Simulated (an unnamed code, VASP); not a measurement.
# Two plane-wave programs on SnO2

```
CELL_PARAMETERS angstrom
4.76844 0.00000 0.00000
0.00000 4.76844 0.00000
0.28912 0.00000 3.21240
ATOMIC_POSITIONS crystal
Sn 0.50000 0.50000 0.50000
Sn 0.00000 0.00000 0.00000
O 0.20049 0.81235 0.48799
O 0.79951 0.18765 0.51201
O 0.29951 0.31235 0.01201
O 0.70049 0.68765 0.98799
```

Change from the starting cell: shear of c along a, cell held, atoms relaxed: +9.0 %.

Alike in both runs: functional PBEsol; k mesh 6 × 6 × 8; occupations gaussian, width 0.02 eV; no spin polarisation.

The unnamed code relaxed the structure, and its values are those at the end. VASP's run is a single point on that final structure, the one shown.

```csv
,VASP,unnamed code
version,VASP 6.6.1,unnamed code
potentials or method,"VASP PAW PBE potentials, release 64 (Sn_d, O)","scalar-relativistic, plane waves, PAW"
plane-wave cutoff (eV),520,420
valence electrons in the cell,52,52
```

The unnamed code gave:

| Item | Value |
| --- | --- |
| gap on the k mesh at the Fermi level (eV) | 0.87 |
| least direct gap on the mesh (eV) | 0.87 |
| pressure (GPa) | 0.0 |
| rms of the force components (eV/Å) | 0.002 |

Q: Estimate VASP's values.

A: gap on the k mesh at the Fermi level (eV): 0.86; least direct gap on the mesh (eV): 0.86; pressure (GPa): 0.6; rms of the force components (eV/Å): 0.007.

VASP's potentials were made for PBE, not for PBEsol. With one functional, cell and mesh, what is left measures potentials, basis and numerics. The unnamed code's warnings: stress scf threshold loose.
